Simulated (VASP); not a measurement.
Crystal: CaTa3.

```
CELL_PARAMETERS angstrom
4.24466 0.00000 0.00000
0.00000 4.24466 0.00000
0.00000 0.00000 4.24466
ATOMIC_POSITIONS crystal
Ca 0.00000 0.00000 0.00000
Ta 0.00000 0.50000 0.50000
Ta 0.50000 0.00000 0.50000
Ta 0.50000 0.50000 0.00000
```

| Property | Result |
| --- | --- |
| Program | VASP 6.6.1 |
| Task | relaxation of cell and atoms |
| Functional | PBE |
| Potentials or basis | VASP PAW PBE potentials, release 64 (Ca_sv, Ta_pv) |
| Cutoff | 600 eV |
| k mesh | 4 × 4 × 4 |
| Occupations | gaussian, width 0.1 eV |
| Spin | no spin polarisation |

At the start: pressure 10.0 GPa; volume 19.12 Å³/atom.

Question: How do energy, volume and symmetry change on relaxing?

Answer: Over 3 steps the energy falls by 43.5 meV/atom and the volume is 20.61 Å³/atom (+7.8 %); space group Pm-3m (No. 221, to 0.1 Å) before and after.

The path:
```tsv
step	energy change (eV)	largest force (eV/Å)	pressure (GPa)	volume (Å³)
1	0.0000	0.0000	10.05	76.48
2	0.0887	0.0000	-9.46	90.53
3	-0.1738	0.0000	-0.18	82.44
```

Final structure:
```
Ca Ta
1.0
     4.35232    0.00000    0.00000
     0.00000    4.35232    0.00000
     0.00000    0.00000    4.35232
Ca Ta
1 3
Cartesian
  0.0000 0.0000 0.0000
  0.0000 2.1762 2.1762
  2.1762 0.0000 2.1762
  2.1762 2.1762 0.0000
```

Caveat: the k points lie up to 0.36 Å⁻¹ apart in the final cell, too coarse for converged energies and pressures of a metal.

The PBE cell relaxation behind this (4 atoms in its input) took 28 s (wall time) on one MPI rank of Intel Xeon 6975P-C (Granite Rapids). The command was `mpirun -np 1 vasp_std > vasp.out`. The host was shared, so the time is rough.
